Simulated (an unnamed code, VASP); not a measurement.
# BaS in VASP and in the unnamed code

Contents of INCAR:

```
SYSTEM = BaS
PREC = Accurate ; ENCUT = 600
EDIFF = 1E-7 ; ISMEAR = 0
SIGMA = 0.1 ; LREAL = .False.
LASPH = .True. ; NELM = 80
ALGO = Normal ; ISIF = 3
LWAVE = .False. ; LCHARG = .False.
GGA = PE ; IBRION = 2
NSW = 90 ; EDIFFG = -0.04
```

Contents of KPOINTS:

```
regular mesh
0
Gamma
  4 4 4
  0 0 0
```

The input POSCAR:

```
BaS
1.0
    7.1993472700      0.0000000000      0.0000000000
    0.0000000000      7.1993472700      0.0000000000
    0.0000000000      0.0000000000      5.7615539200
Ba S
2 2
Direct
    0.0000000000      0.0000000000      0.0000000000
    0.5000000000      0.5000000000      0.0000000000
    0.0000000000      0.5000000000      0.5703052800
    0.5000000000      0.0000000000      0.4296947200
```

Input for the unnamed code:

```yaml
crystal:
  lattice:
    - [7.19934727, 0.0, 0.0]
    - [0.0, 7.19934727, 0.0]
    - [0.0, 0.0, 5.76155392]
  atoms:
    - { symbol: Ba, position: [0.0, 0.0, 0.0] }
    - { symbol: Ba, position: [0.5, 0.5, 0.0] }
    - { symbol: S, position: [0.0, 0.5, 0.57030528] }
    - { symbol: S, position: [0.5, 0.0, 0.42969472] }
basis:
  ecutwfc: 420
kpoints:
  mp_grid: { grid: [4, 4, 4] }
hamiltonian:
  xc: pbe
scf:
  occupations: { method: gaussian, width: 0.1 }
  lower_state_search: "off"
output:
  forces: true
  stress: true
  eigenvalues: true
relax:
  adjacent_minimum: "off"
  f_tol: 0.04
  max_steps: 70
  cell: { stress_tol: 0.4 }
```

Alike in both runs: task relaxation of cell and atoms; functional PBE; k mesh 4 × 4 × 4; occupations gaussian, width 0.1 eV; no spin polarisation.

|  | VASP | unnamed code |
| --- | --- | --- |
| version | VASP 6.6.1 | unnamed code |
| potentials or method | VASP PAW PBE potentials, release 64 (Ba_sv, S), cutoff 600 eV | scalar-relativistic, plane waves, PAW |
| valence electrons in the cell | 32 | 32 |

```tsv
	VASP	unnamed code	unnamed code less VASP
gap on the k mesh at the Fermi level, each at its own relaxed structure (eV)	1.49	1.57	+0.074
relaxed volume (Å³/atom)	29.01	28.36	-0.655
relaxed cell length with the largest relative difference (Å)	3.876	3.845	-0.0303
```

Spin-orbit coupling is off throughout. Noted on VASP's run: the volume moved by over 15 %.

Run times:

|  | VASP | unnamed code |
| --- | --- | --- |
| wall time | not given | 249 s |
| run on | 1 core | 1 thread |
| processor | Intel Xeon 6975P-C (Granite Rapids) | Arm Neoverse N1 |
| launch command | `mpirun -np 1 vasp_std > vasp.out` | `dft run input.yaml --threads 1 --pin off --max-ram 2560MiB --backend cpu --events-out ev --progress --plain --runs-dir out` |

Each time is that of a single run on a shared host, so it is rough. The unnamed code's time covers its whole relaxation, of 16 steps. The unnamed code was a development build. These times show the scale of the cost.
